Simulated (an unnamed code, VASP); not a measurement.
**CdS in VASP and in the unnamed code**

```
CELL_PARAMETERS angstrom
4.13480 0.00000 0.00000
-2.06740 3.58084 0.00000
0.00000 0.00000 6.74900
ATOMIC_POSITIONS crystal
Cd 0.33333 0.66667 0.00000
Cd 0.66667 0.33333 0.50000
S 0.33333 0.66667 0.38500
S 0.66667 0.33333 0.88500
```

Alike in both runs: task single point; functional r2SCAN; k mesh 12 × 12 × 6; occupations gaussian, width 0.05 eV; no spin polarisation.

```csv
,VASP,unnamed code
version,VASP 6.6.1,unnamed code
potentials or method,"VASP PAW PBE potentials, release 64 (Cd, S)","scalar-relativistic, plane waves, PAW"
plane-wave cutoff (eV),520,500
valence electrons in the cell,36,52
```

```tsv
	VASP	unnamed code	unnamed code less VASP
gap on the k mesh at the Fermi level (eV)	1.68	1.69	+0.005
least direct gap on the mesh (eV)	1.68	1.69	+0.005
pressure (GPa)	1.5	1.1	-0.33
traceless stress, the component that is largest in VASP (GPa)	-1.61	-1.57	+0.045
rms of the force components (eV/Å)	0.156	0.152	-0.0044
```

VASP's potentials were made for PBE, not for r2SCAN. Atom by atom the forces differ by 0.004 eV/Å (rms over components). VASP's potentials hold 36 valence electrons a cell and the unnamed code's 52, so a difference there can come from the potentials and not from the codes.

How long it took:

- unnamed code: 52 s of wall time on 1 thread of an Arm Neoverse V1, started by `dft run input.yaml --threads 1 --pin off --max-ram 2560MiB --backend cpu --events-out ev --progress --plain --runs-dir out`.

Each run was timed once on a shared host, so it is rough. A time includes anything else that the run computed. The unnamed code was a development build. These times show the scale of the cost.
